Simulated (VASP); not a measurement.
# SiC in VASP: single point with LDA

Aim: the single point of SiC with LDA.

Everything below comes from runs of VASP 6.6.1. Logs are shortened: lines on timing, memory, paths and dates and some standing lists are left out, and cuts for length are marked.

## (1) The cell of the first run

The cell holds a slab with vacuum, 8 atoms: a = 6.190 Å, b = 6.190 Å, c = 20.900 Å, α = 90.00°, β = 90.00°, γ = 120.00°.

## (2) Single point, LDA

INCAR reads:

```
SYSTEM = SiC
  PREC = Accurate
  ENCUT = 520
  EDIFF = 1E-6
  ISMEAR = 0
  SIGMA = 0.04
  LREAL = .False.
  LASPH = .True.
  NELM = 120
  ALGO = Normal
  ISIF = 2
  LWAVE = .False.
  LCHARG = .False.
  LDIPOL = .True.
  IDIPOL = 3
  DIPOL = 0.5 0.5 0.645
  GGA = CA
  NBANDS = 26
  GGA_COMPAT = .False.
  NELMDL = -8
```

KPOINTS reads:

```
Automatic mesh
0
Gamma
  6 6 1
  0 0 0
```

POSCAR reads:

```
SiC
1.0
    0.0000000281      6.1897172564      0.0000000000
   -5.3604524003     -3.0948586038      0.0000000000
    0.0000000000      0.0000000000     20.9000000000
Si C
4 4
Direct
    0.1666666667      0.3333333333      0.6445784704
    0.1646468439      0.8314631091      0.6445418086
    0.6653637127      0.3327483212      0.6456692475
    0.6648167323      0.8334782860      0.6445764279
    0.3320368652      0.1648116628      0.6460852559
    0.3320542167      0.6661013730      0.6458649026
    0.8333175722      0.1673766122      0.6461184864
    0.8307511681      0.6660659171      0.6460901919
```

Potentials or basis: VASP PAW LDA potentials, release 64 (Si, C).

Started as:

```sh
cat potpaw_LDA.64/Si/POTCAR potpaw_LDA.64/C/POTCAR > POTCAR
mpirun -np 1 vasp_std > vasp.out
```

OUTCAR:

```text
SYSTEM = SiC
   PREC = Accurate
   ENCUT = 520
   EDIFF = 1E-6
   ISMEAR = 0
   LREAL = .False.
   LASPH = .True.
   NELM = 120
   ISIF = 2
   GGA = CA
   NELMDL = -8

 ion  position               nearest neighbor table
   1  0.167  0.333  0.645-   6 1.78   7 1.79   5 1.79   3 3.09   2 3.09   4 3.09   4 3.10   2 3.10
                             3 3.10
   2  0.165  0.831  0.645-   6 1.78   5 1.79   8 1.79   3 3.09   1 3.09   4 3.09   4 3.10   1 3.10
                             3 3.10
   3  0.665  0.333  0.646-   8 1.79   7 1.79   5 1.79   1 3.09   4 3.09   2 3.09   2 3.10   4 3.10
                             1 3.10
   4  0.665  0.833  0.645-   6 1.78   8 1.79   7 1.79   3 3.09   1 3.09   2 3.09   2 3.10   1 3.10
                             3 3.10
   5  0.332  0.165  0.646-   3 1.79   2 1.79   1 1.79
   6  0.332  0.666  0.646-   4 1.78   1 1.78   2 1.78
   7  0.833  0.167  0.646-   3 1.79   1 1.79   4 1.79
   8  0.831  0.666  0.646-   3 1.79   4 1.79   2 1.79

  LATTYP: Found a hexagonal cell.
 ALAT       =     6.1897172564
 C/A-ratio  =     3.3765678034

  Lattice vectors:

 A1 = (   0.0000000281,   6.1897172564,   0.0000000000)
 A2 = (  -5.3604524003,  -3.0948586038,   0.0000000000)
 A3 = (   0.0000000000,   0.0000000000,  20.9000000000)

Analysis of symmetry for initial positions (statically):
=====================================================================
 Subroutine PRICEL returns:
 Original cell was already a primitive cell.

 Routine SETGRP: Setting up the symmetry group for a
 hexagonal supercell.

 Subroutine GETGRP returns: Found  1 space group operations
 (whereof  1 operations were pure point group operations)
 out of a pool of 24 trial point group operations.

The static configuration has the point symmetry C_1 .

Analysis of symmetry for dynamics (positions and initial velocities):
=====================================================================
 Subroutine PRICEL returns:
 Original cell was already a primitive cell.

 Routine SETGRP: Setting up the symmetry group for a
 hexagonal supercell.

 Subroutine GETGRP returns: Found  1 space group operations
 (whereof  1 operations were pure point group operations)
 out of a pool of 24 trial point group operations.

The dynamic configuration has the point symmetry C_1 .

 Subroutine INISYM returns: Found  1 space group operations
 (whereof  1 operations are pure point group operations),
 and found     1 'primitive' translations

----------------------------------------------------------------------------------------

                                     Primitive cell

  volume of cell :     693.4554

  direct lattice vectors                    reciprocal lattice vectors
     0.000000028  6.189717256  0.000000000    -0.093275709  0.161558269  0.000000000
    -5.360452400 -3.094858604  0.000000000    -0.186551419  0.000000001  0.000000000
     0.000000000  0.000000000 20.900000000     0.000000000  0.000000000  0.047846890

  length of vectors
     6.189717256  6.189717256 20.900000000     0.186551419  0.186551419  0.047846890

  position of ions in fractional coordinates (direct lattice)
     0.166666667  0.333333333  0.644578470
     0.164646844  0.831463109  0.644541809
     0.665363713  0.332748321  0.645669248
     0.664816732  0.833478286  0.644576428
     0.332036865  0.164811663  0.646085256
     0.332054217  0.666101373  0.645864903
     0.833317572  0.167376612  0.646118486
     0.830751168  0.666065917  0.646090192

  ion indices of the primitive-cell ions
   primitive index   ion index
                 1           1
                 2           2
                 3           3
                 4           4
                 5           5
                 6           6
                 7           7
                 8           8

----------------------------------------------------------------------------------------

 KPOINTS: Automatic mesh

Automatic generation of k-mesh.
 Grid dimensions read from file:
 generate k-points for:    6    6    1

 Generating k-lattice:

  Cartesian coordinates                     Fractional coordinates (reciprocal lattice)
    -0.015545951  0.026926378  0.000000000     0.166666667  0.000000000  0.000000000
    -0.031091903  0.000000000  0.000000000     0.000000000  0.166666667  0.000000000
     0.000000000  0.000000000  0.047846890     0.000000000  0.000000000  1.000000000

  Length of vectors
     0.031091903  0.031091903  0.047846890

  Shift w.r.t. Gamma in fractional coordinates (k-lattice)
     0.000000000  0.000000000  0.000000000

 Subroutine IBZKPT returns following result:
 ===========================================

 Found     20 irreducible k-points:

 Following reciprocal coordinates:
            Coordinates               Weight
  0.000000  0.000000  0.000000      1.000000
  0.166667  0.000000  0.000000      2.000000
  0.000000  0.166667  0.000000      2.000000
 -0.166667  0.166667  0.000000      2.000000
  0.333333  0.000000  0.000000      2.000000
 -0.000000  0.333333  0.000000      2.000000
[... 12 lines left out ...]
  0.500000 -0.166667  0.000000      2.000000
  0.333333  0.333333  0.000000      2.000000
   k-points           NKPTS =     20   k-points in BZ     NKDIM =     20   number of bands    NBANDS=     26
   number of dos      NEDOS =    301   number of ions     NIONS =      8
   total plane-waves  NPLWV = 368640
   dimension x,y,z NGX =    48 NGY =   48 NGZ =  160
   dimension x,y,z NGXF=    96 NGYF=   96 NGZF=  320
   ions per type =               4   4
   NGX,Y,Z   is equivalent  to a cutoff of  12.89, 12.89, 12.73 a.u.
   NGXF,Y,Z  is equivalent  to a cutoff of  25.78, 25.78, 25.45 a.u.
 SYSTEM =  SiC
   PREC   = accura    normal or accurate (medium, high low for compatibility)
   ISTART =      0    job   : 0-new  1-cont  2-samecut
   ICHARG =      2    charge: 1-file 2-atom 10-const
   ISPIN  =      1    spin polarized calculation?
   LNONCOLLINEAR =      F non collinear calculations
   LSORBIT =      F    spin-orbit coupling
   LASPH  =      T    aspherical Exc in radial PAW
   ENCUT  =  520.0 eV  38.22 Ry    6.18 a.u.  11.51 11.51 38.86*2*pi/ulx,y,z
   NELM   =    120;   NELMIN=  2; NELMDL= -8     # of ELM steps
   EDIFF  = 0.1E-05   stopping-criterion for ELM
   LREAL  =      F    real-space projection
[... 7 lines left out ...]
   TEBEG  =    0.0;   TEEND  =   0.0 temperature during run
   PSTRESS=    0.0 pullay stress
   NELECT =      32.0000    total number of electrons
   NUPDOWN=      -1.0000    fix difference up-down
   EMIN   =  10.00;   EMAX   =-10.00  energy-range for DOS
   EFERMI =   0.00;   METHOD = LEGACY
   ISMEAR =     0;   SIGMA  =   0.04  broadening in eV -4-tet -1-fermi 0-gaus
   EFERMI_NEDOS =   21; number of points for ismear=-14 and -15
   IALGO  =     38    algorithm
   IMIX   =      4    mixing-type and parameters
     AMIX     =   0.40;   BMIX     =  1.00
     AMIX_MAG =   1.60;   BMIX_MAG =  1.00
  volume/ion in A,a.u.               =      86.68       584.96
  Fermi-wavevector in a.u.,A,eV,Ry     =   0.587199  1.109645  4.691325  0.344803
  Thomas-Fermi vector in A             =   1.633979
   LORBIT       =      0    0 simple, 1 ext, 2 COOP (PROOUT), +10 PAW based schemes
   GGA     = CA    functional components
   LHFCALC =     F    Hartree Fock is set to
   AEXX    =    0.0000 exact exchange contribution
   IVDW    =     0    specifies the selected vdW correction
   LEPSILON=     F    determine dielectric tensor
   LRPA    =     F    only Hartree local field effects (RPA)
 non-spin polarized calculation
 Gauss-broadening in eV      SIGMA  =   0.04
  energy-cutoff  :      520.00
  volume of cell :      693.46
 maximum number of plane-waves:     18737
 NGX is ok and might be reduce to    48
   NGX = 23   NGY = 23   NGZ = 77

 dipolmoment           0.000000      0.000000     -0.000004 electrons x Angstroem

 number of electron      32.0000001 magnetization

 dipolmoment           0.000000      0.000000      0.024158 electrons x Angstroem

 Free energy of the ion-electron system (eV)
  ---------------------------------------------------
  ext. energy  EPLUGINS =         0.00000000
  ---------------------------------------------------
  free energy    TOTEN  =       -61.34567054 eV

  energy without entropy =      -61.34567054  energy(sigma->0) =      -61.34567054

 E-fermi :  -3.4998     XC(G=0):  -2.1336

 val. band max:       -3.6750256632   @ k =   0.3333   0.3333   0.0000
 cond. band min:      -1.2229322307   @ k =   0.0000   0.0000   0.0000
 fundamental gap:      2.4520934325
 Fermi energy:        -3.4997914349

 k-point     1 :       0.0000    0.0000    0.0000
  band No.  band energies     occupation
      1     -17.2489      2.00000
      2     -14.2686      2.00000
      3     -14.2334      2.00000
      4     -14.2332      2.00000
      5     -11.5734      2.00000
      6     -11.5732      2.00000
[... 18 lines left out ...]
     25       1.6448      0.00000
     26       2.3109      0.00000

 k-point     2 :       0.1667    0.0000    0.0000
  band No.  band energies     occupation
      1     -17.1343      2.00000
      2     -14.7039      2.00000
      3     -14.3249      2.00000
      4     -14.3030      2.00000
      5     -11.3313      2.00000
      6     -11.3143      2.00000
[... 18 lines left out ...]
     25       1.7940      0.00000
[... 492 lines left out ...]
     25       2.3846      0.00000
     26       2.7508      0.00000

 k-point    20 :       0.3333    0.3333    0.0000
  band No.  band energies     occupation
      1     -15.9390      2.00000
      2     -15.9121      2.00000
      3     -15.9031      2.00000
      4     -13.6341      2.00000
      5     -10.9358      2.00000
      6      -9.3642      2.00000
[... 18 lines left out ...]
     25       2.7429      0.00000
     26       2.7458      0.00000

------------------------ aborting loop because EDIFF is reached ----------------------------------------

 vacuum level on the upper side and lower side of the slab       (xc-potential included)        -0.029        -0.157

  FORCE on cell =-STRESS in cart. coord.  units (eV):
  Direction    XX          YY          ZZ          XY          YZ          ZX
  --------------------------------------------------------------------------------------
  -------------------------------------------------------------------------------------
  Total       -4.2968657     -4.2968451     -0.0467387      0.0001993      0.0000422      0.0001496
  in kB       -9.9275897     -9.9275423     -0.1079862      0.0004604      0.0000976      0.0003456
  external PRESSURE =      -6.6543727 kB  Pullay stress =       0.0000000 kB

 VOLUME and BASIS-vectors are now :
 -----------------------------------------------------------------------------
  energy-cutoff  :      520.00
  volume of cell :      693.46
      direct lattice vectors                 reciprocal lattice vectors
     0.000000028  6.189717256  0.000000000    -0.093275709  0.161558269  0.000000000
    -5.360452400 -3.094858604  0.000000000    -0.186551419  0.000000001  0.000000000
     0.000000000  0.000000000 20.900000000     0.000000000  0.000000000  0.047846890

 POSITION                                       TOTAL-FORCE (eV/Angst)
 -----------------------------------------------------------------------------------
     -1.78682      0.00000     13.47169         0.139101      0.011219      0.198867
     -4.45702     -1.55414     13.47092        -0.059363     -0.125809      0.203813
     -1.78368      3.08860     13.49449         0.000786      0.000263      0.028274
     -4.46782      1.53553     13.47165        -0.080463      0.114271      0.199390
     -0.88347      1.54515     13.50318        -0.073036     -0.063761     -0.151516
     -3.57060     -0.00617     13.49858         0.000589     -0.001085     -0.174412
     -0.89721      4.63999     13.50388         0.092922     -0.031060     -0.152448
     -3.57041      3.08074     13.50329        -0.020537      0.095963     -0.151968
 -----------------------------------------------------------------------------------
    total drift:                               -0.000063      0.000138     -0.000102

  FREE ENERGIE OF THE ION-ELECTRON SYSTEM (eV)
  ---------------------------------------------------
  free  energy   TOTEN  =       -61.3456705403 eV

  energy  without entropy=      -61.3456705403  energy(sigma->0) =      -61.34567054

 vacuum level on the upper side and lower side of the slab         1.609         1.478
```

It took 17 min on 1 thread of Oxide Virtual Turin-like, shared host; peak memory 0.67 GiB.

Results:

* Free energy: -61.3457 eV
* Largest force: 0.247 eV/Å
* Band gap on the k mesh: 2.45 eV

Forces on the atoms (eV/Å):
```
Si   0.139  0.011  0.199
Si  -0.059 -0.126  0.204
Si   0.001  0.000  0.028
Si  -0.080  0.114  0.199
C   -0.073 -0.064 -0.152
C    0.001 -0.001 -0.174
C    0.093 -0.031 -0.152
C   -0.021  0.096 -0.152
```
